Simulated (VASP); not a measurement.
# LiH (Fm-3m) in VASP: further runs

LiH is run at these levels: PBEsol; tasks: single point, relaxation of cell and atoms.

Everything below comes from runs of VASP 6.6.1. Logs are shortened: lines on timing, memory, paths and dates and some standing lists are left out, and cuts for length are marked.

## (1) The cell of the first run

The structure is cubic, space group Fm-3m (No. 225). The conventional cell has a = 3.981 Å, b = 3.981 Å, c = 3.981 Å, α = 90.00°, β = 90.00°, γ = 90.00°. Within 2.6 Å of Li (site symmetry m-3m) lie 6 H at 1.99 Å. Within 2.6 Å of H (site symmetry m-3m) lie 6 Li at 1.99 Å.

## (2) Single point, PBEsol

INCAR reads:

```
ALGO = Normal
EDIFF = 1E-6
ENCUT = 750
GGA = PS
GGA_COMPAT = F
ISIF = 2
ISMEAR = 0
LASPH = T
LCHARG = F
LREAL = F
LWAVE = F
NBANDS = 9
NELM = 120
PREC = Accurate
SIGMA = 0.02
```

KPOINTS reads:

```
k-points
0
Gamma
  10 10 10
```

POSCAR reads:

```
LiH
1.0
    0.0000000000      1.9903978957      1.9903978957
    1.9903978957      0.0000000000      1.9903978957
    1.9903978957      1.9903978957      0.0000000000
Li H
1 1
Direct
    0.0000000000      0.0000000000      0.0000000000
    0.5000000000      0.5000000000      0.5000000000
```

Potentials or basis: VASP PAW PBE potentials, release 64 (Li_sv, H).

The run is started by

```sh
$ cat potpaw_PBE.64/Li_sv/POTCAR potpaw_PBE.64/H/POTCAR > POTCAR
$ mpirun -np 1 vasp_std > vasp.out
```

OUTCAR:

```text
EDIFF = 1E-6
   ENCUT = 750
   GGA = PS
   ISIF = 2
   ISMEAR = 0
   LASPH = T
   LREAL = F
   NELM = 120
   PREC = Accurate

 ion  position               nearest neighbor table
   1  0.000  0.000  0.000-
   2  0.500  0.500  0.500-

  LATTYP: Found a face centered cubic cell.
 ALAT       =     3.9807957914

  Lattice vectors:

 A1 = (   0.0000000000,   1.9903978957,   1.9903978957)
 A2 = (   1.9903978957,   0.0000000000,   1.9903978957)
 A3 = (   1.9903978957,   1.9903978957,   0.0000000000)

Analysis of symmetry for initial positions (statically):
=====================================================================
 Subroutine PRICEL returns:
 Original cell was already a primitive cell.

 Routine SETGRP: Setting up the symmetry group for a
 face centered cubic supercell.

 Subroutine GETGRP returns: Found 48 space group operations
 (whereof 48 operations were pure point group operations)
 out of a pool of 48 trial point group operations.

The static configuration has the point symmetry O_h .

Analysis of symmetry for dynamics (positions and initial velocities):
=====================================================================
 Subroutine PRICEL returns:
 Original cell was already a primitive cell.

 Routine SETGRP: Setting up the symmetry group for a
 face centered cubic supercell.

 Subroutine GETGRP returns: Found 48 space group operations
 (whereof 48 operations were pure point group operations)
 out of a pool of 48 trial point group operations.

The dynamic configuration has the point symmetry O_h .

 Subroutine INISYM returns: Found 48 space group operations
 (whereof 48 operations are pure point group operations),
 and found     1 'primitive' translations

----------------------------------------------------------------------------------------

                                     Primitive cell

  volume of cell :      15.7707

  direct lattice vectors                    reciprocal lattice vectors
     0.000000000  1.990397896  1.990397896    -0.251206053  0.251206053  0.251206053
     1.990397896  0.000000000  1.990397896     0.251206053 -0.251206053  0.251206053
     1.990397896  1.990397896  0.000000000     0.251206053  0.251206053 -0.251206053

  length of vectors
     2.814847699  2.814847699  2.814847699     0.435101648  0.435101648  0.435101648

  position of ions in fractional coordinates (direct lattice)
     0.000000000  0.000000000  0.000000000
     0.500000000  0.500000000  0.500000000

  ion indices of the primitive-cell ions
[... 81 lines left out ...]
   ISIF   =      2    stress and relaxation
   ISYM   =      2    0-nonsym 1-usesym 2-fastsym
   POTIM  = 0.5000    time-step for ionic-motion
   TEBEG  =    0.0;   TEEND  =   0.0 temperature during run
   PSTRESS=    0.0 pullay stress
   NELECT =       4.0000    total number of electrons
   NUPDOWN=      -1.0000    fix difference up-down
   EMIN   =  10.00;   EMAX   =-10.00  energy-range for DOS
   EFERMI =   0.00;   METHOD = LEGACY
   ISMEAR =     0;   SIGMA  =   0.02  broadening in eV -4-tet -1-fermi 0-gaus
   EFERMI_NEDOS =   21; number of points for ismear=-14 and -15
   IALGO  =     38    algorithm
   IMIX   =      4    mixing-type and parameters
     AMIX     =   0.40;   BMIX     =  1.00
     AMIX_MAG =   1.60;   BMIX_MAG =  1.00
  volume/ion in A,a.u.               =       7.89        53.21
  Fermi-wavevector in a.u.,A,eV,Ry     =   1.036283  1.958290 14.611050  1.073882
  Thomas-Fermi vector in A             =   2.170666
   LORBIT       =      0    0 simple, 1 ext, 2 COOP (PROOUT), +10 PAW based schemes
   GGA     = PS    functional components
   LHFCALC =     F    Hartree Fock is set to
   AEXX    =    0.0000 exact exchange contribution
   IVDW    =     0    specifies the selected vdW correction
   LEPSILON=     F    determine dielectric tensor
   LRPA    =     F    only Hartree local field effects (RPA)
 non-spin polarized calculation
 Gauss-broadening in eV      SIGMA  =   0.02
  energy-cutoff  :      750.00
  volume of cell :       15.77
 maximum number of plane-waves:       754
 NGX is ok and might be reduce to    28

 number of electron       4.0000002 magnetization

 Free energy of the ion-electron system (eV)
  ---------------------------------------------------
  ext. energy  EPLUGINS =         0.00000000
  ---------------------------------------------------
  free energy    TOTEN  =        -6.12136430 eV

  energy without entropy =       -6.12136430  energy(sigma->0) =       -6.12136430

 E-fermi :   0.3303     XC(G=0):  -8.6796

 val. band max:        0.2522288879   @ k =   0.5000   0.5000   0.0000
 cond. band min:       2.9835583338   @ k =   0.5000   0.5000   0.0000
 fundamental gap:      2.7313294458
 Fermi energy:         0.3303393384

 k-point     1 :       0.0000    0.0000    0.0000
  band No.  band energies     occupation
      1     -43.4217      2.00000
      2      -5.3775      2.00000
      3      16.6130      0.00000
      4      18.1919      0.00000
      5      18.1919      0.00000
      6      18.1919      0.00000
      7      22.8455      0.00000
      8      22.8455      0.00000
      9      22.8455      0.00000
[... 265 lines left out ...]
 k-point    24 :       0.4000    0.3000    0.0000
  band No.  band energies     occupation
      1     -43.3651      2.00000
      2      -2.1977      2.00000
      3       6.8609      0.00000
      4      10.6140      0.00000
      5      11.9756      0.00000
      6      16.4156      0.00000
      7      17.9061      0.00000
      8      30.1052      0.00000
      9      30.4632      0.00000

 [... further k-points ...]

------------------------ aborting loop because EDIFF is reached ----------------------------------------

  FORCE on cell =-STRESS in cart. coord.  units (eV):
  Direction    XX          YY          ZZ          XY          YZ          ZX
  --------------------------------------------------------------------------------------
  -------------------------------------------------------------------------------------
  Total       -0.0111373     -0.0111373     -0.0111373      0.0000000      0.0000000     -0.0000000
  in kB       -1.1314650     -1.1314650     -1.1314650      0.0000000      0.0000000     -0.0000000
  external PRESSURE =      -1.1314650 kB  Pullay stress =       0.0000000 kB

 VOLUME and BASIS-vectors are now :
 -----------------------------------------------------------------------------
  energy-cutoff  :      750.00
  volume of cell :       15.77
      direct lattice vectors                 reciprocal lattice vectors
     0.000000000  1.990397896  1.990397896    -0.251206053  0.251206053  0.251206053
     1.990397896  0.000000000  1.990397896     0.251206053 -0.251206053  0.251206053
     1.990397896  1.990397896  0.000000000     0.251206053  0.251206053 -0.251206053

 POSITION                                       TOTAL-FORCE (eV/Angst)
 -----------------------------------------------------------------------------------
      0.00000      0.00000      0.00000         0.000000     -0.000000      0.000000
      1.99040      1.99040      1.99040        -0.000000      0.000000     -0.000000
 -----------------------------------------------------------------------------------
    total drift:                                0.000000      0.000000      0.000000

  FREE ENERGIE OF THE ION-ELECTRON SYSTEM (eV)
  ---------------------------------------------------
  free  energy   TOTEN  =        -6.1213643034 eV

  energy  without entropy=       -6.1213643034  energy(sigma->0) =       -6.12136430
```

OSZICAR:

```text
N       E                     dE             d eps       ncg     rms          rms(c)
DAV:   1    -0.907300753945E+00   -0.90730E+00   -0.17693E+03   846   0.516E+02
DAV:   2    -0.625479070704E+01   -0.53475E+01   -0.53172E+01  1196   0.629E+01
DAV:   3    -0.634590353290E+01   -0.91113E-01   -0.91080E-01  1043   0.692E+00
DAV:   4    -0.634642455971E+01   -0.52103E-03   -0.52097E-03  1214   0.473E-01
DAV:   5    -0.634642673518E+01   -0.21755E-05   -0.21755E-05  1024   0.206E-02    0.271E+00
DAV:   6    -0.617719890634E+01    0.16923E+00   -0.14168E-01   953   0.116E+00    0.135E+00
DAV:   7    -0.612025876029E+01    0.56940E-01   -0.17320E-01   977   0.146E+00    0.200E-01
DAV:   8    -0.612140107233E+01   -0.11423E-02   -0.36659E-03   980   0.438E-01    0.340E-02
DAV:   9    -0.612136442970E+01    0.36643E-04   -0.10929E-04  1086   0.455E-02    0.753E-03
DAV:  10    -0.612136430340E+01    0.12630E-06   -0.44640E-06   982   0.163E-02
   1 F= -.61213643E+01 E0= -.61213643E+01  d E =-.803964E-11
```

Run time: 20 s. Hardware: 1 thread of Intel Xeon 8259CL, shared host; peak memory 0.15 GiB.

Results:

- Free energy: -6.1214 eV
- Pressure: -0.1 GPa
- Band gap on the k mesh: 2.73 eV

Levels at points of the mesh, in eV from the valence-band top:
| k point | band 1 | band 2 | band 3 | band 4 | band 5 | band 6 |
| --- | --- | --- | --- | --- | --- | --- |
| (0.00, 0.00, 0.00) | -43.67 | -5.63 | 16.36 | 17.94 | 17.94 | 17.94 |
| (0.50, 0.00, 0.00) | -43.62 | -2.76 | 4.74 | 13.75 | 16.49 | 16.49 |
| (0.50, 0.50, 0.00) | -43.60 | 0.00 | 2.73 | 10.72 | 10.72 | 13.82 |

Caveat: the PAW data sets were made with another functional, which shifts forces and pressure a little.

[end of part 1 of 2]
